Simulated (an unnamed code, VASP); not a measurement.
## BN in VASP and in the unnamed code

```
B N
1.0
     2.65669   -2.78928    0.00000
     2.65669    2.78928    0.00000
     0.00000    0.00000    2.60658
B N
1 1
Direct
  0.50000 0.50000 0.00000
  0.50000 0.50000 0.50000
```

Alike in both runs: functional r2SCAN; k mesh 6 × 6 × 10; occupations gaussian, width 0.02 eV; no spin polarisation.

The unnamed code relaxed the structure, and its values are those at the end. VASP's run is a single point on that final structure, the one shown.

|  | VASP | unnamed code |
| --- | --- | --- |
| version | VASP 6.6.1 | unnamed code |
| potentials or method | VASP PAW PBE potentials, release 64 (B, N) | scalar-relativistic, plane waves, PAW |
| plane-wave cutoff (eV) | 520 | 500 |
| valence electrons in the cell | 8 | 8 |

```csv
,VASP,unnamed code,unnamed code less VASP
gap on the k mesh at the Fermi level (eV),3.53,3.49,-0.041
least direct gap on the mesh (eV),3.53,3.49,-0.041
pressure (GPa),-0.3,0.0,+0.34
```

VASP's potentials were made for PBE, not for r2SCAN.

Run times:

|  | VASP | unnamed code |
| --- | --- | --- |
| wall time | not given | 19 s |
| run on | 1 core | 1 thread |
| processor | Intel Xeon 6975P-C (Granite Rapids) | Arm Neoverse V2 |
| launch command | `mpirun -np 1 vasp_std > vasp.out` | `dft run input.yaml --threads 1 --pin off --max-ram 3072MiB --backend cpu --events-out ev --progress --plain --runs-dir out` |

Each time is that of a single run on a host shared with other jobs, which can slow it. The unnamed code's time covers its whole relaxation, of 5 steps. The unnamed code was a development build.
